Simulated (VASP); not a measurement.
# BaTe (I4/mmm) in VASP: single point with PBE

Aim: the single point of BaTe with PBE.

Everything below comes from runs of VASP 6.6.1. Logs are shortened: lines on timing, memory, paths and dates and some standing lists are left out, and cuts for length are marked.

### 1 The cell of the first run

The structure is tetragonal, space group I4/mmm (No. 139). The conventional cell has a = 5.072 Å, b = 5.072 Å, c = 7.034 Å, α = 90.00°, β = 90.00°, γ = 90.00°. Within 4.6 Å of Ba (site symmetry 4/mmm) lie 6 Te at 3.52 to 3.59 Å. Within 4.6 Å of Te (site symmetry 4/mmm) lie 6 Ba at 3.52 to 3.59 Å.

### 2 Single point, PBE (biaxial strain in the a-b plane: +1.5 %, then relaxed in part)

INCAR

```
PREC = Accurate
ENCUT = 520
EDIFF = 1E-6
ISMEAR = 0
SIGMA = 0.02
LREAL = F
LASPH = T
NELM = 100
ALGO = Normal
ISIF = 2
LWAVE = F
LCHARG = F
GGA = PE
NBANDS = 24
```

KPOINTS

```
regular mesh
0
Gamma
  6 6 4
```

POSCAR

```
BaTe
1.0
    3.5862882071      3.5862882071      0.0000000000
   -3.5862882071      3.5862882071      0.0000000000
    0.0000000000      0.0000000000      7.0342892677
Ba Te
2 2
Direct
    0.0000000000      0.0000000000      0.0000000000
    0.5000000000      0.5000000000      0.5000000000
    0.5000000000      0.5000000000      0.0000000000
    0.0000000000      0.0000000000      0.5000000000
```

Potentials or basis: VASP PAW PBE potentials, release 64 (Ba_sv, Te).

On the command line:

```sh
cat potpaw_PBE.64/Ba_sv/POTCAR potpaw_PBE.64/Te/POTCAR > POTCAR
mpirun -np 1 vasp_std > vasp.out
```

OUTCAR:

```text
PREC = Accurate
   ENCUT = 520
   EDIFF = 1E-6
   ISMEAR = 0
   LREAL = F
   LASPH = T
   NELM = 100
   ISIF = 2
   GGA = PE

 ion  position               nearest neighbor table
   1  0.000  0.000  0.000-   4 3.52   4 3.52   3 3.59   3 3.59   3 3.59   3 3.59
   2  0.500  0.500  0.500-   3 3.52   3 3.52   4 3.59   4 3.59   4 3.59   4 3.59
   3  0.500  0.500  0.000-   2 3.52   2 3.52   1 3.59   1 3.59   1 3.59   1 3.59
   4  0.000  0.000  0.500-   1 3.52   1 3.52   2 3.59   2 3.59   2 3.59   2 3.59

  LATTYP: Found a simple tetragonal cell.
 ALAT       =     5.0717774211
 C/A-ratio  =     1.3869475499

  Lattice vectors:

 A1 = (   3.5862882071,   3.5862882071,   0.0000000000)
 A2 = (  -3.5862882071,   3.5862882071,   0.0000000000)
 A3 = (   0.0000000000,   0.0000000000,   7.0342892677)

Analysis of symmetry for initial positions (statically):
=====================================================================
 Subroutine PRICEL returns following result:

  LATTYP: Found a body centered tetragonal cell.
 ALAT       =     5.0717774211
 C/A-ratio  =     1.3869475499

  Lattice vectors:

 A1 = (   0.0000000000,  -3.5862882071,  -3.5171446338)
 A2 = (   0.0000000000,   3.5862882071,  -3.5171446338)
 A3 = (   3.5862882071,   0.0000000000,   3.5171446338)

   2 primitive cells build up your supercell.

 Routine SETGRP: Setting up the symmetry group for a
 simple tetragonal supercell.

 Subroutine GETGRP returns: Found 16 space group operations
 (whereof 16 operations were pure point group operations)
 out of a pool of 16 trial point group operations.

The static configuration has the point symmetry D_4h.

Analysis of symmetry for dynamics (positions and initial velocities):
=====================================================================
 Subroutine PRICEL returns following result:

  LATTYP: Found a body centered tetragonal cell.
 ALAT       =     5.0717774211
 C/A-ratio  =     1.3869475499

  Lattice vectors:

 A1 = (   0.0000000000,  -3.5862882071,  -3.5171446338)
 A2 = (   0.0000000000,   3.5862882071,  -3.5171446338)
 A3 = (   3.5862882071,   0.0000000000,   3.5171446338)

   2 primitive cells build up your supercell.

 Routine SETGRP: Setting up the symmetry group for a
 simple tetragonal supercell.
[... 94 lines left out ...]
   NGXF,Y,Z  is equivalent  to a cutoff of  26.22, 26.22, 25.52 a.u.
 SYSTEM =  unknown system
   PREC   = accura    normal or accurate (medium, high low for compatibility)
   ISTART =      0    job   : 0-new  1-cont  2-samecut
   ICHARG =      2    charge: 1-file 2-atom 10-const
   ISPIN  =      1    spin polarized calculation?
   LNONCOLLINEAR =      F non collinear calculations
   LSORBIT =      F    spin-orbit coupling
   LASPH  =      T    aspherical Exc in radial PAW
   ENCUT  =  520.0 eV  38.22 Ry    6.18 a.u.   9.43  9.43 13.08*2*pi/ulx,y,z
   NELM   =    100;   NELMIN=  2; NELMDL= -5     # of ELM steps
   EDIFF  = 0.1E-05   stopping-criterion for ELM
   LREAL  =      F    real-space projection
   EDIFFG = 0.1E-04   stopping-criterion for IOM
   NSW    =      0    number of steps for IOM
   IBRION =     -1    ionic relax: 0-MD 1-quasi-New 2-CG
   NFREE  =      0    steps in history (QN), initial steepest desc. (CG)
   ISIF   =      2    stress and relaxation
   ISYM   =      2    0-nonsym 1-usesym 2-fastsym
   POTIM  = 0.5000    time-step for ionic-motion
   TEBEG  =    0.0;   TEEND  =   0.0 temperature during run
   PSTRESS=    0.0 pullay stress
   NELECT =      32.0000    total number of electrons
   NUPDOWN=      -1.0000    fix difference up-down
   EMIN   =  10.00;   EMAX   =-10.00  energy-range for DOS
   EFERMI =   0.00;   METHOD = LEGACY
   ISMEAR =     0;   SIGMA  =   0.02  broadening in eV -4-tet -1-fermi 0-gaus
   EFERMI_NEDOS =   21; number of points for ismear=-14 and -15
   IALGO  =     38    algorithm
   IMIX   =      4    mixing-type and parameters
     AMIX     =   0.40;   BMIX     =  1.00
     AMIX_MAG =   1.60;   BMIX_MAG =  1.00
  volume/ion in A,a.u.               =      45.24       305.27
  Fermi-wavevector in a.u.,A,eV,Ry     =   0.918921  1.736508 11.488963  0.844415
  Thomas-Fermi vector in A             =   2.044056
   LORBIT       =      0    0 simple, 1 ext, 2 COOP (PROOUT), +10 PAW based schemes
   GGA     = PE    functional components
   LHFCALC =     F    Hartree Fock is set to
   AEXX    =    0.0000 exact exchange contribution
   IVDW    =     0    specifies the selected vdW correction
   LEPSILON=     F    determine dielectric tensor
   LRPA    =     F    only Hartree local field effects (RPA)
 non-spin polarized calculation
 Gauss-broadening in eV      SIGMA  =   0.02
  energy-cutoff  :      520.00
  volume of cell :      180.94
 maximum number of plane-waves:      4898
 NGX is ok and might be reduce to    40

 number of electron      31.9999999 magnetization

 Free energy of the ion-electron system (eV)
  ---------------------------------------------------
  ext. energy  EPLUGINS =         0.00000000
  ---------------------------------------------------
  free energy    TOTEN  =       -17.24661732 eV

  energy without entropy =      -17.24661732  energy(sigma->0) =      -17.24661732

 E-fermi :   2.1357     XC(G=0):  -8.0329

 val. band max:        1.9773095187   @ k =   0.0000   0.0000   0.0000
 cond. band min:       3.5774962889   @ k =   0.0000   0.0000   0.0000
 fundamental gap:      1.6001867703
 Fermi energy:         2.1357367314

 k-point     1 :       0.0000    0.0000    0.0000
  band No.  band energies     occupation
      1     -25.2138      2.00000
      2     -25.2002      2.00000
      3     -10.5199      2.00000
      4     -10.4232      2.00000
      5     -10.4232      2.00000
      6     -10.3524      2.00000
[... 637 lines left out ...]
     23       6.7434      0.00000
     24       6.7434      0.00000

 [... further k-points ...]
[... 5 lines left out ...]
  --------------------------------------------------------------------------------------
  -------------------------------------------------------------------------------------
  Total       -0.8566690     -0.8566690      0.3632864      0.0000000      0.0000000      0.0000000
  in kB       -7.5854794     -7.5854794      3.2167634      0.0000000      0.0000000      0.0000000
  external PRESSURE =      -3.9847318 kB  Pullay stress =       0.0000000 kB

 VOLUME and BASIS-vectors are now :
 -----------------------------------------------------------------------------
  energy-cutoff  :      520.00
  volume of cell :      180.94
      direct lattice vectors                 reciprocal lattice vectors
     3.586288207  3.586288207  0.000000000     0.139419916  0.139419916  0.000000000
    -3.586288207  3.586288207  0.000000000    -0.139419916  0.139419916  0.000000000
     0.000000000  0.000000000  7.034289268     0.000000000  0.000000000  0.142160773

 POSITION                                       TOTAL-FORCE (eV/Angst)
 -----------------------------------------------------------------------------------
      0.00000      0.00000      0.00000         0.000000     -0.000000     -0.000000
      0.00000      3.58629      3.51714        -0.000000      0.000000      0.000000
      0.00000      3.58629      0.00000         0.000000     -0.000000     -0.000000
      0.00000      0.00000      3.51714         0.000000      0.000000     -0.000000
 -----------------------------------------------------------------------------------
    total drift:                                0.000000     -0.000000     -0.000000

  FREE ENERGIE OF THE ION-ELECTRON SYSTEM (eV)
  ---------------------------------------------------
  free  energy   TOTEN  =       -17.2466173151 eV

  energy  without entropy=      -17.2466173151  energy(sigma->0) =      -17.24661732
```

OSZICAR:

```text
N       E                     dE             d eps       ncg     rms          rms(c)
DAV:   1     0.206247800810E+03    0.20625E+03   -0.12620E+04  1440   0.111E+03
DAV:   2    -0.807349454964E+00   -0.20706E+03   -0.19573E+03  1952   0.195E+02
DAV:   3    -0.168407233931E+02   -0.16033E+02   -0.15908E+02  1936   0.600E+01
DAV:   4    -0.174681536691E+02   -0.62743E+00   -0.62674E+00  2256   0.103E+01
DAV:   5    -0.174745307483E+02   -0.63771E-02   -0.63761E-02  1808   0.117E+00    0.492E+00
DAV:   6    -0.172244442472E+02    0.25009E+00   -0.47533E-01  1888   0.235E+00    0.332E+00
DAV:   7    -0.172343099879E+02   -0.98657E-02   -0.37260E-01  1960   0.242E+00    0.111E+00
DAV:   8    -0.172440032435E+02   -0.96933E-02   -0.45756E-02  1752   0.948E-01    0.214E-01
DAV:   9    -0.172457480282E+02   -0.17448E-02   -0.33990E-03  1872   0.305E-01    0.977E-02
DAV:  10    -0.172462752452E+02   -0.52722E-03   -0.35667E-04  1968   0.868E-02    0.457E-02
DAV:  11    -0.172466152139E+02   -0.33997E-03   -0.52308E-04  1704   0.119E-01    0.164E-02
DAV:  12    -0.172466173605E+02   -0.21465E-05   -0.19605E-05  2216   0.166E-02    0.129E-02
DAV:  13    -0.172466173151E+02    0.45367E-07   -0.34023E-06  1576   0.714E-03
   1 F= -.17246617E+02 E0= -.17246617E+02  d E =-.439544E-31
```

stdout:

```text
POSCAR found type information on POSCAR BaTe
 POSCAR found :  2 types and       4 ions
 scaLAPACK will be used
 LDA part: xc-table for (Slater+PW92), standard interpolation
 POSCAR, INCAR and KPOINTS ok, starting setup
 FFT: planning ... GRIDC
 FFT: planning ... GRID_SOFT
 FFT: planning ... GRID
 WAVECAR not read
 entering main loop
```

Wall time 4 min (1 thread of Intel Xeon 8259CL, shared host); peak memory 0.35 GiB.

Results:

```
Free energy            : -17.2466 eV
Pressure               : -0.4 GPa
Band gap on the k mesh : 1.60 eV
```

Caveat: the cell differs from its parent crystal (biaxial strain in the a-b plane: +1.5 %, then relaxed in part); spin-orbit coupling is left out, which moves the levels of the heavy elements.
